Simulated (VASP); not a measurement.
# KTmI4 (P-6m2) in VASP: single point with PBE

Aim: the single point of KTmI4 with PBE.

All numbers are computed with VASP 6.6.1; they aren't measurements. Logs are shortened: lines on timing, memory, paths and dates and some standing lists are left out, and cuts for length are marked.

## Step 1: The cell of the first run

Symmetry: P-6m2, No. 187, hexagonal system. The conventional cell has a = 9.338 Å, b = 9.338 Å, c = 4.288 Å, α = 90.00°, β = 90.00°, γ = 120.00°. K (site symmetry -6m2) has 2 K at 4.29 Å and 15 I at 5.16 to 5.39 Å and 3 Tm at 5.39 Å within 5.6 Å. Tm (site symmetry -6m2) has 6 I at 3.08 Å within 4.1 Å. Within 5.0 Å of I (site symmetry -6m2) lie 8 I at 3.83 to 4.29 Å. I (site symmetry mm2) has 2 Tm at 3.08 Å and 4 I at 3.83 to 3.84 Å within 4.1 Å.

The cell was generated, and may not be a known phase.

## Step 2: Single point, PBE

INCAR reads:

```
  ALGO = All
  EDIFF = 1E-6
  ENCUT = 690
  GGA = PE
  GGA_COMPAT = F
  ISEARCH = 1
  ISIF = 2
  ISMEAR = 0
  KPAR = 2
  LASPH = T
  LCHARG = F
  LMAXMIX = 6
  LREAL = F
  LWAVE = F
  NBANDS = 39
  NELM = 300
  PREC = Accurate
  SIGMA = 0.15
```

KPOINTS reads:

```
k-points
0
Gamma
  2 2 2
```

POSCAR reads:

```
KTmI4
1.0
    9.3379913508     -0.0000000039      0.0000000000
   -4.6689956720      8.0869377321      0.0000000000
    0.0000000000      0.0000000000      4.2881233852
K Tm I
1 1 4
Direct
    0.0000000000      0.0000000000      0.0000000000
    0.3333333333      0.6666666667      0.0000000000
    0.6666666667      0.3333333333      0.0000000000
    0.4704349469      0.9408698938      0.5000000000
    0.0591301062      0.5295650531      0.5000000000
    0.4704349469      0.5295650531      0.5000000000
```

Potentials or basis: VASP PAW PBE potentials, release 64 (K_sv, Tm, I).

Command:

```sh
$ cat potpaw_PBE.64/K_sv/POTCAR potpaw_PBE.64/Tm/POTCAR potpaw_PBE.64/I/POTCAR > POTCAR
$ mpirun -np 4 vasp_std > vasp.out
```

OUTCAR:

```text
EDIFF = 1E-6
   ENCUT = 690
   GGA = PE
   ISIF = 2
   ISMEAR = 0
   LASPH = T
   LREAL = F
   NELM = 300
   PREC = Accurate

 ion  position               nearest neighbor table
   1  0.000  0.000  0.000-
   2  0.333  0.667  0.000-   5 3.08   5 3.08   4 3.08   4 3.08   6 3.08   6 3.08
   3  0.667  0.333  0.000-
   4  0.470  0.941  0.500-   2 3.08   2 3.08
   5  0.059  0.530  0.500-   2 3.08   2 3.08
   6  0.470  0.530  0.500-   2 3.08   2 3.08

  LATTYP: Found a hexagonal cell.
 ALAT       =     9.3379913508
 C/A-ratio  =     0.4592126105

  Lattice vectors:

 A1 = (   9.3379913508,  -0.0000000039,   0.0000000000)
 A2 = (  -4.6689956720,   8.0869377321,   0.0000000000)
 A3 = (   0.0000000000,   0.0000000000,   4.2881233852)

Analysis of symmetry for initial positions (statically):
=====================================================================
 Subroutine PRICEL returns:
 Original cell was already a primitive cell.

 Routine SETGRP: Setting up the symmetry group for a
 hexagonal supercell.

 Subroutine GETGRP returns: Found 12 space group operations
 (whereof 12 operations were pure point group operations)
 out of a pool of 24 trial point group operations.

The static configuration has the point symmetry D_3h.

Analysis of symmetry for dynamics (positions and initial velocities):
=====================================================================
 Subroutine PRICEL returns:
 Original cell was already a primitive cell.

 Routine SETGRP: Setting up the symmetry group for a
 hexagonal supercell.

 Subroutine GETGRP returns: Found 12 space group operations
 (whereof 12 operations were pure point group operations)
 out of a pool of 24 trial point group operations.

The dynamic configuration has the point symmetry D_3h.

 Subroutine INISYM returns: Found 12 space group operations
 (whereof 12 operations are pure point group operations),
 and found     1 'primitive' translations

----------------------------------------------------------------------------------------

                                     Primitive cell

  volume of cell :     323.8209

  direct lattice vectors                    reciprocal lattice vectors
     9.337991351 -0.000000004  0.000000000     0.107089412  0.061828101  0.000000000
[... 73 lines left out ...]
   EDIFF  = 0.1E-05   stopping-criterion for ELM
   LREAL  =      F    real-space projection
   EDIFFG = 0.1E-04   stopping-criterion for IOM
   NSW    =      0    number of steps for IOM
   IBRION =     -1    ionic relax: 0-MD 1-quasi-New 2-CG
   NFREE  =      0    steps in history (QN), initial steepest desc. (CG)
   ISIF   =      2    stress and relaxation
   ISYM   =      2    0-nonsym 1-usesym 2-fastsym
   POTIM  = 0.5000    time-step for ionic-motion
   TEBEG  =    0.0;   TEEND  =   0.0 temperature during run
   PSTRESS=    0.0 pullay stress
   NELECT =      60.0000    total number of electrons
   NUPDOWN=      -1.0000    fix difference up-down
   EMIN   =  10.00;   EMAX   =-10.00  energy-range for DOS
   EFERMI =   0.00;   METHOD = LEGACY
   ISMEAR =     0;   SIGMA  =   0.15  broadening in eV -4-tet -1-fermi 0-gaus
   EFERMI_NEDOS =   21; number of points for ismear=-14 and -15
   IALGO  =     58    algorithm
   IMIX   =      4    mixing-type and parameters
     AMIX     =   0.40;   BMIX     =  1.00
     AMIX_MAG =   1.60;   BMIX_MAG =  1.00
  volume/ion in A,a.u.               =      53.97       364.21
  Fermi-wavevector in a.u.,A,eV,Ry     =   0.933305  1.763691 11.851469  0.871058
  Thomas-Fermi vector in A             =   2.059993
   LORBIT       =      0    0 simple, 1 ext, 2 COOP (PROOUT), +10 PAW based schemes
   GGA     = PE    functional components
   LHFCALC =     F    Hartree Fock is set to
   AEXX    =    0.0000 exact exchange contribution
   IVDW    =     0    specifies the selected vdW correction
   LEPSILON=     F    determine dielectric tensor
   LRPA    =     F    only Hartree local field effects (RPA)
 non-spin polarized calculation
 Gauss-broadening in eV      SIGMA  =   0.15
  energy-cutoff  :      690.00
  volume of cell :      323.82
 maximum number of plane-waves:     13338
   NGX = 41   NGY = 41   NGZ = 19

 number of electron      59.9999997 magnetization

 Free energy of the ion-electron system (eV)
  ---------------------------------------------------
  ext. energy  EPLUGINS =         0.00000000
  ---------------------------------------------------
  free energy    TOTEN  =       -15.77793138 eV

  energy without entropy =      -15.50998291  energy(sigma->0) =      -15.64395715

 E-fermi :   1.2334     XC(G=0):  -6.6705

 val. band max:        1.2279825349   @ k =   0.0000   0.0000   0.0000
 cond. band min:       1.2412093388   @ k =   0.0000   0.0000   0.0000
 fundamental gap:      0.0132268038
 Fermi energy:         1.2333887721

 k-point     1 :       0.0000    0.0000    0.0000
  band No.  band energies     occupation
      1     -48.5600      2.00000
      2     -32.0669      2.00000
      3     -21.9606      2.00000
      4     -21.9606      2.00000
      5     -21.8557      2.00000
      6     -15.5492      2.00000
[... 161 lines left out ...]
     39       5.7980      0.00000
     40       5.9263      0.00000

------------------------ aborting loop because EDIFF is reached ----------------------------------------

  FORCE on cell =-STRESS in cart. coord.  units (eV):
  Direction    XX          YY          ZZ          XY          YZ          ZX
  --------------------------------------------------------------------------------------
  -------------------------------------------------------------------------------------
  Total        0.8158573      0.8158573      3.5609087      0.0000000      0.0000000     -0.0000000
  in kB        4.0366392      4.0366392     17.6184047      0.0000000      0.0000000     -0.0000000
  external PRESSURE =       8.5638943 kB  Pullay stress =       0.0000000 kB

 VOLUME and BASIS-vectors are now :
 -----------------------------------------------------------------------------
  energy-cutoff  :      690.00
  volume of cell :      323.82
      direct lattice vectors                 reciprocal lattice vectors
     9.337991351 -0.000000004  0.000000000     0.107089412  0.061828101  0.000000000
    -4.668995672  8.086937732  0.000000000     0.000000000  0.123656201  0.000000000
     0.000000000  0.000000000  4.288123385     0.000000000  0.000000000  0.233202245

 POSITION                                       TOTAL-FORCE (eV/Angst)
 -----------------------------------------------------------------------------------
      0.00000      0.00000      0.00000        -0.000000     -0.000000      0.000000
      0.00000      5.39129      0.00000        -0.000000     -0.000000      0.000000
      4.66900      2.69565      0.00000        -0.000000     -0.000000      0.000000
      0.00000      7.60876      2.14406         0.000000      0.342379     -0.000000
     -1.92038      4.28256      2.14406        -0.296508     -0.171189      0.000000
      1.92038      4.28256      2.14406         0.296508     -0.171189      0.000000
 -----------------------------------------------------------------------------------
    total drift:                                0.000002     -0.000001     -0.000000

  FREE ENERGIE OF THE ION-ELECTRON SYSTEM (eV)
  ---------------------------------------------------
  free  energy   TOTEN  =       -15.7779313830 eV

  energy  without entropy=      -15.5099607433  energy(sigma->0) =      -15.64394606
```

It took 13 min on 4 MPI ranks of Intel Xeon Platinum 8488C (Sapphire Rapids), shared host; peak memory 0.42 GiB.

Results:

| Item | Value |
| --- | --- |
| Free energy | -15.7779 eV |
| Pressure | 0.9 GPa |
| Largest force | 0.342 eV/Å |
| Band gap on the k mesh | zero (bands 30 and 31 overlap by 0.13 eV) |

Forces in eV/Å, atoms in the order of the input:
```
K    0.000  0.000  0.000
Tm   0.000  0.000  0.000
I    0.000  0.000  0.000
I    0.000  0.342  0.000
I   -0.297 -0.171  0.000
I    0.297 -0.171  0.000
```

Stress tensor (GPa, compression positive):
```
0.40 0.00 0.00
0.00 0.40 0.00
0.00 0.00 1.76
```

Caveat: the k points lie up to 0.73 Å⁻¹ apart; spin-orbit coupling is left out, which moves the levels of the heavy elements; the run has no spin polarisation; semilocal functionals describe open f shells poorly, which spoils levels, moments and volumes. Spin polarisation is off, so any magnetic state and its effect on volume and gap are missing.
